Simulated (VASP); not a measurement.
Wanted: the native input for a VASP 6.6.1 run.

* Task: single point
* Functional: revPBE
* Potentials or basis: VASP PAW PBE potentials, release 64 (Sr_sv, Pt, Al)
* Cutoff: 500 eV
* k mesh: 4 × 4 × 5
* Occupations: fermi-dirac, width 0.1 eV
* Spin: no spin polarisation
* Dipole correction: no
* Further INCAR settings: ALGO = Normal; EDIFF = 1e-06; NBANDS = 32

The structure of SrAl2Pt3 lies in POSCAR:

```
SrAl2Pt3
1.0
    5.6610450000      0.0655170000      0.0969380000
   -2.7737830000      4.9951480000      0.0272290000
    0.0666560000      0.0601040000      3.9003710000
Sr Pt Al
1 3 2
Direct
    0.9554530000      0.9841570000      0.0302140000
    0.4958360000      0.9592910000      0.4800220000
    0.4751800000      0.5165800000      0.4607730000
    0.9524100000      0.4777670000      0.5211430000
    0.6698630000      0.3247160000      0.0166480000
    0.3506470000      0.6535770000      0.9259510000
```

One way to write it, as run:

INCAR

```
  PREC = Accurate
  ENCUT = 500
  EDIFF = 1E-6
  ISMEAR = -1
  SIGMA = 0.1
  LREAL = False
  LASPH = True
  NELM = 120
  ALGO = Normal
  ISIF = 2
  LWAVE = False
  LCHARG = False
  GGA = RE
  NBANDS = 32
  GGA_COMPAT = False
```

KPOINTS

```
regular mesh
0
Gamma
  4 4 5
```

Potentials or basis: VASP PAW PBE potentials, release 64 (Sr_sv, Pt, Al).

Launch:

```sh
$ cat potpaw_PBE.64/Sr_sv/POTCAR potpaw_PBE.64/Pt/POTCAR potpaw_PBE.64/Al/POTCAR > POTCAR
$ mpirun -np 1 vasp_std > vasp.out
```

It gave:

```
Pressure               : 13.6 GPa
Largest force          : 5.842 eV/Å
Band gap on the k mesh : zero (bands 23 and 24 overlap by 1.84 eV)
```

Caveat: the stress differs along the axes, from 10 to 17 GPa; the PAW data sets were made with another functional, which shifts forces and pressure a little; spin-orbit coupling is left out, which moves the levels of the heavy elements.

Wall time 3.6 min on 1 thread of Intel(R) Xeon(R) Processor (Emerald Rapids) (shared host), peak memory 0.3 GiB.
